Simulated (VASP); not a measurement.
Write the native input for VASP 6.6.1 that does the following.

```yaml
Task: single point
Functional: PBE
Potentials_or_basis: VASP PAW PBE potentials, release 64 (Ti_sv)
Cutoff: 500 eV
k_mesh: 6 × 6 × 4
Occupations: fermi-dirac, width 0.1 eV
Spin: no spin polarisation
Hubbard_terms: Ti d U = 2.0 eV
Dipole_correction: no
Further_INCAR_settings: ALGO = Normal; EDIFF = 1e-06; NBANDS = 19
```

The structure of Ti lies in POSCAR:

```
Ti
1.0
    2.9443888584      0.0000000000      0.0000000000
   -1.4721944292      2.5499155500      0.0000000000
    0.0000000000      0.0000000000      4.6801206153
Ti
2
Direct
    0.4498511621      0.6668672226      0.9672895947
    0.7831844954      0.3335338892      0.4672895947
```

The input as run:

INCAR

```
ALGO = Normal
EDIFF = 1E-6
ENCUT = 500
GGA = PE
GGA_COMPAT = F
ISIF = 2
ISMEAR = -1
LASPH = T
LCHARG = F
LDAU = T
LDAUJ = 0
LDAUL = 2
LDAUPRINT = 1
LDAUTYPE = 2
LDAUU = 2
LMAXMIX = 4
LREAL = F
LWAVE = F
NBANDS = 19
NELM = 200
PREC = Accurate
SIGMA = 0.1
```

KPOINTS

```
k-points
0
Gamma
  6 6 4
```

Potentials or basis: VASP PAW PBE potentials, release 64 (Ti_sv).

Command:

```bash
$ cat potpaw_PBE.64/Ti_sv/POTCAR > POTCAR
$ mpirun -np 1 vasp_std > vasp.out
```

Results of the run:

| Item | Value |
| --- | --- |
| Pressure | 3.2 GPa |
| Band gap on the k mesh | zero (bands 12 and 13 overlap by 1.14 eV) |

Caveat: the k points lie up to 0.41 Å⁻¹ apart, too coarse for converged energies and pressures of a metal; U without spin polarisation on a metal has little footing; the U is typed as a test and isn't derived for this compound.

Wall time 12 s on 1 thread of Intel(R) Xeon(R) Platinum 8259CL CPU @ 2.50GHz (Skylake/Cascade Lake) (shared host), peak memory 0.15 GiB.
